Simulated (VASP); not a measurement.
# CdGeAs2 (P-4m2) in VASP: further runs

CdGeAs2 is run at these levels: PBE; tasks: single point, relaxation of cell and atoms.

Everything below comes from runs of VASP 6.6.1. Logs are shortened: lines on timing, memory, paths and dates and some standing lists are left out, and cuts for length are marked.

### Step 1. The cell of the first run

Symmetry: P-4m2, No. 115, tetragonal system. The conventional cell has a = 4.142 Å, b = 4.142 Å, c = 6.167 Å, α = 90.00°, β = 90.00°, γ = 90.00°. Within 3.5 Å of Cd (site symmetry -4m2) lie 4 As at 2.64 Å. Ge (site symmetry -4m2) has 4 As at 2.53 Å within 3.3 Å. As (site symmetry 2mm) has 2 Ge at 2.53 Å and 2 Cd at 2.64 Å within 3.3 Å.

### Step 2. Single point, PBE

File INCAR:

```
SYSTEM = CdGeAs2
PREC = Accurate ; ENCUT = 520
EDIFF = 1E-7 ; ISMEAR = 0
SIGMA = 0.1 ; LREAL = .False.
LASPH = .True. ; NELM = 100
ALGO = Normal ; ISIF = 2
LWAVE = .False. ; LCHARG = .False.
GGA = PE ; NBANDS = 26
```

File KPOINTS:

```
regular mesh
0
Gamma
  10 10 8
  0 0 0
```

File POSCAR:

```
CdGeAs2
1.0
    4.1416170719      0.0000000000      0.0000000000
    0.0000000000      4.1416170719      0.0000000000
    0.0000000000      0.0000000000      6.1666426646
Cd Ge As
1 1 2
Direct
    0.0000000000      0.0000000000      0.5000000000
    0.5000000000      0.5000000000      0.0000000000
    0.5000000000      0.0000000000      0.7655117980
    0.0000000000      0.5000000000      0.2344882020
```

Potentials or basis: VASP PAW PBE potentials, release 64 (Cd, Ge_d, As).

Command:

```
$ cat potpaw_PBE.64/Cd/POTCAR potpaw_PBE.64/Ge_d/POTCAR potpaw_PBE.64/As/POTCAR > POTCAR
$ mpirun -np 1 vasp_std > vasp.out
```

OUTCAR:

```text
SYSTEM = CdGeAs2
   PREC = Accurate
   ENCUT = 520
   EDIFF = 1E-7
   ISMEAR = 0
   LREAL = .False.
   LASPH = .True.
   NELM = 100
   ISIF = 2
   GGA = PE

 ion  position               nearest neighbor table
   1  0.000  0.000  0.500-   3 2.64   4 2.64   4 2.64   3 2.64
   2  0.500  0.500  0.000-   3 2.53   4 2.53   3 2.53   4 2.53
   3  0.500  0.000  0.766-   2 2.53   2 2.53   1 2.64   1 2.64
   4  0.000  0.500  0.234-   2 2.53   2 2.53   1 2.64   1 2.64

  LATTYP: Found a simple tetragonal cell.
 ALAT       =     4.1416170719
 C/A-ratio  =     1.4889456359

  Lattice vectors:

 A1 = (   4.1416170719,   0.0000000000,   0.0000000000)
 A2 = (   0.0000000000,   4.1416170719,   0.0000000000)
 A3 = (   0.0000000000,   0.0000000000,   6.1666426646)

Analysis of symmetry for initial positions (statically):
=====================================================================
 Subroutine PRICEL returns:
 Original cell was already a primitive cell.

 Routine SETGRP: Setting up the symmetry group for a
 simple tetragonal supercell.

 Subroutine GETGRP returns: Found  8 space group operations
 (whereof  8 operations were pure point group operations)
 out of a pool of 16 trial point group operations.

The static configuration has the point symmetry D_2d.

Analysis of symmetry for dynamics (positions and initial velocities):
=====================================================================
 Subroutine PRICEL returns:
 Original cell was already a primitive cell.

 Routine SETGRP: Setting up the symmetry group for a
 simple tetragonal supercell.

 Subroutine GETGRP returns: Found  8 space group operations
 (whereof  8 operations were pure point group operations)
 out of a pool of 16 trial point group operations.

The dynamic configuration has the point symmetry D_2d.

 Subroutine INISYM returns: Found  8 space group operations
 (whereof  8 operations are pure point group operations),
 and found     1 'primitive' translations

----------------------------------------------------------------------------------------

                                     Primitive cell

  volume of cell :     105.7764

  direct lattice vectors                    reciprocal lattice vectors
     4.141617072  0.000000000  0.000000000     0.241451583  0.000000000  0.000000000
     0.000000000  4.141617072  0.000000000     0.000000000  0.241451583  0.000000000
     0.000000000  0.000000000  6.166642665     0.000000000  0.000000000  0.162162793

  length of vectors
     4.141617072  4.141617072  6.166642665     0.241451583  0.241451583  0.162162793

  position of ions in fractional coordinates (direct lattice)
     0.000000000  0.000000000  0.500000000
     0.500000000  0.500000000  0.000000000
     0.500000000  0.000000000  0.765511798
     0.000000000  0.500000000  0.234488202

  ion indices of the primitive-cell ions
   primitive index   ion index
                 1           1
                 2           2
                 3           3
                 4           4

----------------------------------------------------------------------------------------

 KPOINTS: regular mesh

Automatic generation of k-mesh.
 Grid dimensions read from file:
 generate k-points for:   10   10    8

 Generating k-lattice:

  Cartesian coordinates                     Fractional coordinates (reciprocal lattice)
     0.024145158  0.000000000  0.000000000     0.100000000  0.000000000  0.000000000
     0.000000000  0.024145158  0.000000000     0.000000000  0.100000000  0.000000000
     0.000000000  0.000000000  0.020270349     0.000000000  0.000000000  0.125000000

  Length of vectors
     0.024145158  0.024145158  0.020270349

  Shift w.r.t. Gamma in fractional coordinates (k-lattice)
     0.000000000  0.000000000  0.000000000

 Subroutine IBZKPT returns following result:
 ===========================================

 Found    105 irreducible k-points:

 Following reciprocal coordinates:
            Coordinates               Weight
  0.000000  0.000000  0.000000      1.000000
  0.100000  0.000000  0.000000      4.000000
  0.200000  0.000000  0.000000      4.000000
  0.300000  0.000000  0.000000      4.000000
  0.400000  0.000000  0.000000      4.000000
  0.500000  0.000000  0.000000      2.000000
[... 16 lines left out ...]
  0.100000  0.000000  0.125000      8.000000
  0.200000  0.000000  0.125000      8.000000
 [... further k-points ...]
   k-points           NKPTS =    105   k-points in BZ     NKDIM =    105   number of bands    NBANDS=     26
   number of dos      NEDOS =    301   number of ions     NIONS =      4
   total plane-waves  NPLWV =  49152
   dimension x,y,z NGX =    32 NGY =   32 NGZ =   48
   dimension x,y,z NGXF=    64 NGYF=   64 NGZF=   96
   ions per type =               1   1   2
   NGX,Y,Z   is equivalent  to a cutoff of  12.84, 12.84, 12.94 a.u.
   NGXF,Y,Z  is equivalent  to a cutoff of  25.69, 25.69, 25.88 a.u.
 SYSTEM =  CdGeAs2
   PREC   = accura    normal or accurate (medium, high low for compatibility)
   ISTART =      0    job   : 0-new  1-cont  2-samecut
   ICHARG =      2    charge: 1-file 2-atom 10-const
   ISPIN  =      1    spin polarized calculation?
   LNONCOLLINEAR =      F non collinear calculations
   LSORBIT =      F    spin-orbit coupling
   LASPH  =      T    aspherical Exc in radial PAW
   ENCUT  =  520.0 eV  38.22 Ry    6.18 a.u.   7.70  7.70 11.47*2*pi/ulx,y,z
   NELM   =    100;   NELMIN=  2; NELMDL= -5     # of ELM steps
   EDIFF  = 0.1E-06   stopping-criterion for ELM
   LREAL  =      F    real-space projection
   EDIFFG = 0.1E-05   stopping-criterion for IOM
   NSW    =      0    number of steps for IOM
   IBRION =     -1    ionic relax: 0-MD 1-quasi-New 2-CG
   NFREE  =      0    steps in history (QN), initial steepest desc. (CG)
   ISIF   =      2    stress and relaxation
   ISYM   =      2    0-nonsym 1-usesym 2-fastsym
   POTIM  = 0.5000    time-step for ionic-motion
   TEBEG  =    0.0;   TEEND  =   0.0 temperature during run
   PSTRESS=    0.0 pullay stress
   NELECT =      36.0000    total number of electrons
   NUPDOWN=      -1.0000    fix difference up-down
   EMIN   =  10.00;   EMAX   =-10.00  energy-range for DOS
   EFERMI =   0.00;   METHOD = LEGACY
   ISMEAR =     0;   SIGMA  =   0.10  broadening in eV -4-tet -1-fermi 0-gaus
   EFERMI_NEDOS =   21; number of points for ismear=-14 and -15
   IALGO  =     38    algorithm
   IMIX   =      4    mixing-type and parameters
     AMIX     =   0.40;   BMIX     =  1.00
     AMIX_MAG =   1.60;   BMIX_MAG =  1.00
  volume/ion in A,a.u.               =      26.44       178.45
  Fermi-wavevector in a.u.,A,eV,Ry     =   1.143000  2.159956 17.775308  1.306448
  Thomas-Fermi vector in A             =   2.279696
   LORBIT       =      0    0 simple, 1 ext, 2 COOP (PROOUT), +10 PAW based schemes
   GGA     = PE    functional components
   LHFCALC =     F    Hartree Fock is set to
   AEXX    =    0.0000 exact exchange contribution
   IVDW    =     0    specifies the selected vdW correction
   LEPSILON=     F    determine dielectric tensor
   LRPA    =     F    only Hartree local field effects (RPA)
 non-spin polarized calculation
 Gauss-broadening in eV      SIGMA  =   0.10
  energy-cutoff  :      520.00
  volume of cell :      105.78
 maximum number of plane-waves:      2878
 NGX is ok and might be reduce to    32
   NGX = 15   NGY = 15   NGZ = 23

 number of electron      36.0000005 magnetization

 Free energy of the ion-electron system (eV)
  ---------------------------------------------------
  ext. energy  EPLUGINS =         0.00000000
  ---------------------------------------------------
  free energy    TOTEN  =       -14.73538471 eV

  energy without entropy =      -14.73202504  energy(sigma->0) =      -14.73370487

 E-fermi :   2.7812     XC(G=0):  -9.1112

 val. band max:        2.7663621745   @ k =   0.2000   0.0000   0.1250
 cond. band min:       2.7938364812   @ k =   0.1000   0.0000   0.1250
 fundamental gap:      0.0274743067
 Fermi energy:         2.7811834997

 k-point     1 :       0.0000    0.0000    0.0000
  band No.  band energies     occupation
      1     -22.3192      2.00000
      2     -22.3192      2.00000
      3     -22.3132      2.00000
      4     -22.3107      2.00000
      5     -22.2881      2.00000
      6      -9.8337      2.00000
[... 18 lines left out ...]
     25       9.8717      0.00000
     26      11.7188      0.00000

 k-point     2 :       0.1000    0.0000    0.0000
  band No.  band energies     occupation
      1     -22.3196      2.00000
      2     -22.3192      2.00000
      3     -22.3127      2.00000
      4     -22.3106      2.00000
      5     -22.2882      2.00000
      6      -9.7746      2.00000
[... 18 lines left out ...]
     25      10.1836      0.00000
     26      11.1920      0.00000

 k-point     3 :       0.2000    0.0000    0.0000
  band No.  band energies     occupation
      1     -22.3204      2.00000
      2     -22.3191      2.00000
      3     -22.3118      2.00000
      4     -22.3099      2.00000
      5     -22.2885      2.00000
      6      -9.6049      2.00000
[... 18 lines left out ...]
     25      10.4178      0.00000
     26      10.5198      0.00000

 k-point     4 :       0.3000    0.0000    0.0000
  band No.  band energies     occupation
      1     -22.3214      2.00000
      2     -22.3191      2.00000
      3     -22.3114      2.00000
      4     -22.3085      2.00000
      5     -22.2888      2.00000
      6      -9.3508      2.00000
[... 18 lines left out ...]
     25       9.7824      0.00000
     26      10.0546      0.00000

 k-point     5 :       0.4000    0.0000    0.0000
  band No.  band energies     occupation
      1     -22.3221      2.00000
      2     -22.3190      2.00000
      3     -22.3113      2.00000
      4     -22.3073      2.00000
      5     -22.2891      2.00000
      6      -9.0777      2.00000
[... 18 lines left out ...]
     25       8.8724      0.00000
     26       9.7594      0.00000

 k-point     6 :       0.5000    0.0000    0.0000
  band No.  band energies     occupation
      1     -22.3224      2.00000
      2     -22.3190      2.00000
      3     -22.3112      2.00000
      4     -22.3068      2.00000
      5     -22.2892      2.00000
      6      -8.9385      2.00000
[... 427 lines left out ...]
 k-point    21 :       0.5000    0.5000    0.0000
  band No.  band energies     occupation
      1     -22.3222      2.00000
      2     -22.3222      2.00000
      3     -22.3086      2.00000
      4     -22.3034      2.00000
      5     -22.2903      2.00000
      6      -7.9565      2.00000
[... 18 lines left out ...]
     25      10.9844      0.00000
     26      11.4732      0.00000

 k-point    22 :       0.0000    0.0000    0.1250
  band No.  band energies     occupation
      1     -22.3192      2.00000
      2     -22.3192      2.00000
      3     -22.3132      2.00000
      4     -22.3107      2.00000
      5     -22.2881      2.00000
      6      -9.8098      2.00000
[... 18 lines left out ...]
     25      10.0951      0.00000
     26      11.1036      0.00000

 k-point    23 :       0.1000    0.0000    0.1250
  band No.  band energies     occupation
      1     -22.3196      2.00000
      2     -22.3192      2.00000
      3     -22.3127      2.00000
      4     -22.3106      2.00000
      5     -22.2882      2.00000
      6      -9.7515      2.00000
[... 18 lines left out ...]
     25      10.3237      0.00000
     26      10.7773      0.00000

 k-point    24 :       0.2000    0.0000    0.1250
  band No.  band energies     occupation
      1     -22.3205      2.00000
      2     -22.3191      2.00000
      3     -22.3118      2.00000
      4     -22.3099      2.00000
      5     -22.2885      2.00000
      6      -9.5841      2.00000
[... 18 lines left out ...]
     25       9.8094      0.00000
     26      10.3677      0.00000

 [... further k-points ...]

------------------------ aborting loop because EDIFF is reached ----------------------------------------

  FORCE on cell =-STRESS in cart. coord.  units (eV):
  Direction    XX          YY          ZZ          XY          YZ          ZX
  --------------------------------------------------------------------------------------
  -------------------------------------------------------------------------------------
  Total        0.0927175      0.0927175      0.1876331      0.0000000      0.0000000      0.0000000
  in kB        1.4043765      1.4043765      2.8420483      0.0000000      0.0000000      0.0000000
  external PRESSURE =       1.8836005 kB  Pullay stress =       0.0000000 kB

 VOLUME and BASIS-vectors are now :
 -----------------------------------------------------------------------------
  energy-cutoff  :      520.00
  volume of cell :      105.78
      direct lattice vectors                 reciprocal lattice vectors
     4.141617072  0.000000000  0.000000000     0.241451583  0.000000000  0.000000000
     0.000000000  4.141617072  0.000000000     0.000000000  0.241451583  0.000000000
     0.000000000  0.000000000  6.166642665     0.000000000  0.000000000  0.162162793

 POSITION                                       TOTAL-FORCE (eV/Angst)
 -----------------------------------------------------------------------------------
      0.00000      0.00000      3.08332         0.000000     -0.000000      0.000000
      2.07081      2.07081      0.00000         0.000000      0.000000      0.000000
      2.07081      0.00000      4.72064         0.000000     -0.000000      0.015120
      0.00000      2.07081      1.44600        -0.000000     -0.000000     -0.015120
 -----------------------------------------------------------------------------------
    total drift:                                0.000000     -0.000000     -0.000000

  FREE ENERGIE OF THE ION-ELECTRON SYSTEM (eV)
  ---------------------------------------------------
  free  energy   TOTEN  =       -14.7353847102 eV

  energy  without entropy=      -14.7320250351  energy(sigma->0) =      -14.73370487
```

Wall time 2.4 min (1 thread of Intel Xeon Platinum 8488C (Sapphire Rapids), shared host); peak memory 0.43 GiB.

What came out:

```
Free energy            : -14.7354 eV
Pressure               : 0.2 GPa
Largest force          : 0.015 eV/Å
Band gap on the k mesh : zero (band 18 reaches 2.94 eV, above the bottom of band 19 at 2.59 eV)
```

Forces in eV/Å, atoms in the order of the input:
```
Cd   0.000  0.000  0.000
Ge   0.000  0.000  0.000
As   0.000  0.000  0.015
As   0.000  0.000 -0.015
```

Stress tensor (GPa, compression positive):
```
0.14 0.00 0.00
0.00 0.14 0.00
0.00 0.00 0.28
```

### Step 3. Relaxation of cell and atoms, PBE

This run uses another cell than the first one, of 26.57 Å³/atom, 1.005 times its volume.

File INCAR:

```
  PREC = Accurate
  ENCUT = 600
  EDIFF = 1E-6
  ISMEAR = 0
  SIGMA = 0.1
  LREAL = False
  LASPH = True
  NELM = 100
  ALGO = Normal
  ISIF = 3
  LWAVE = False
  LCHARG = False
  GGA = PE
  IBRION = 2
  NSW = 80
  EDIFFG = -0.01
```

File KPOINTS:

```
Automatic mesh
0
Gamma
  10 10 8
```

File POSCAR:

```
CdGeAs2
1.0
    4.2090815489      0.0000000000      0.0000000000
    0.0000000000      4.2090815489      0.0000000000
    0.0000000000      0.0000000000      5.9997409577
Cd Ge As
1 1 2
Direct
    0.0000000000      0.0000000000      0.5000000000
    0.5000000000      0.5000000000      0.0000000000
    0.5000000000      0.0000000000      0.7692714417
    0.0000000000      0.5000000000      0.2307285583
```

Potentials or basis: VASP PAW PBE potentials, release 64 (Cd, Ge_d, As).

Command:

```
$ cat potpaw_PBE.64/Cd/POTCAR potpaw_PBE.64/Ge_d/POTCAR potpaw_PBE.64/As/POTCAR > POTCAR
$ mpirun -np 1 vasp_std > vasp.out
```

Wall time 31 min (1 thread of AMD EPYC 7R43 (Zen 3), shared host); peak memory 0.46 GiB.

It converged, with:

- Free energy: -14.7357 eV
- Relaxed volume: 26.52 Å³/atom
- Relaxed cell: a = 4.138 Å, b = 4.138 Å, c = 6.194 Å, α = 90.00°, β = 90.00°, γ = 90.00°
- Space group after relaxing (to 0.05 Å): P-4m2 (No. 115)
- Energy gained by relaxing: 6.7 meV/atom
- Ionic steps: 9
- Pressure after relaxing: 0.0 GPa
- Largest force after relaxing: 0.006 eV/Å
- Band gap on the k mesh: zero (band 18 reaches 2.93 eV, above the bottom of band 19 at 2.58 eV)

Forces on the atoms (eV/Å):
```
Cd   0.000  0.000  0.000
Ge   0.000  0.000  0.000
As   0.000  0.000  0.006
As   0.000  0.000 -0.006
```

Step by step:
| step | energy change (eV) | largest force (eV/Å) | pressure (GPa) | volume (Å³) |
| --- | --- | --- | --- | --- |
| 1 | 0.0000 | 0.3116 | 0.01 | 106.29 |
| 2 | -0.0166 | 0.1330 | -0.03 | 106.32 |
| 3 | -0.0239 | 0.0722 | -0.08 | 106.33 |
| 4 | -0.0239 | 0.0948 | -0.08 | 106.33 |
| 5 | -0.0256 | 0.0677 | 0.01 | 106.06 |
| 6 | -0.0260 | 0.0023 | 0.31 | 105.40 |
| 7 | -0.0265 | 0.0262 | 0.23 | 105.67 |
| 8 | -0.0266 | 0.0113 | -0.19 | 106.42 |
| 9 | -0.0268 | 0.0058 | 0.02 | 106.07 |

Final structure:
```cif
data_structure
_symmetry_space_group_name_H-M 'P 1'
_symmetry_Int_Tables_number 1
_cell_length_a 4.1382
_cell_length_b 4.1382
_cell_length_c 6.1941
_cell_angle_alpha 90.000
_cell_angle_beta 90.000
_cell_angle_gamma 90.000
_cell_volume 106.07
loop_
_atom_site_label
_atom_site_type_symbol
_atom_site_fract_x
_atom_site_fract_y
_atom_site_fract_z
_atom_site_occupancy
Cd1 Cd 0.00000 0.00000 0.50000 1
Ge1 Ge 0.50000 0.50000 0.00000 1
As1 As 0.50000 0.00000 0.76588 1
As2 As 0.00000 0.50000 0.23412 1
```

Levels at points of the mesh, in eV from the Fermi level:
| k point | band 15 | band 16 | band 17 | band 18 | band 19 | band 20 | band 21 | band 22 |
| --- | --- | --- | --- | --- | --- | --- | --- | --- |
| (0.00, 0.00, 0.00) | -2.90 | -1.08 | -0.42 | 0.16 | 0.16 | 0.80 | 2.35 | 3.33 |
| (0.50, 0.00, 0.00) | -3.36 | -3.25 | -2.25 | -0.21 | 0.67 | 3.81 | 4.04 | 4.21 |
| (0.50, 0.50, 0.00) | -3.70 | -2.68 | -2.68 | -1.75 | 1.06 | 1.39 | 1.39 | 2.29 |
| (0.00, 0.00, 0.50) | -2.60 | -2.60 | -0.70 | -0.70 | 0.84 | 0.89 | 3.54 | 4.04 |
| (0.50, 0.00, 0.50) | -2.24 | -1.76 | -1.07 | -0.59 | -0.12 | 1.57 | 3.29 | 3.56 |
| (0.50, 0.50, 0.50) | -3.87 | -3.15 | -3.15 | -2.74 | 2.36 | 3.67 | 3.67 | 4.75 |
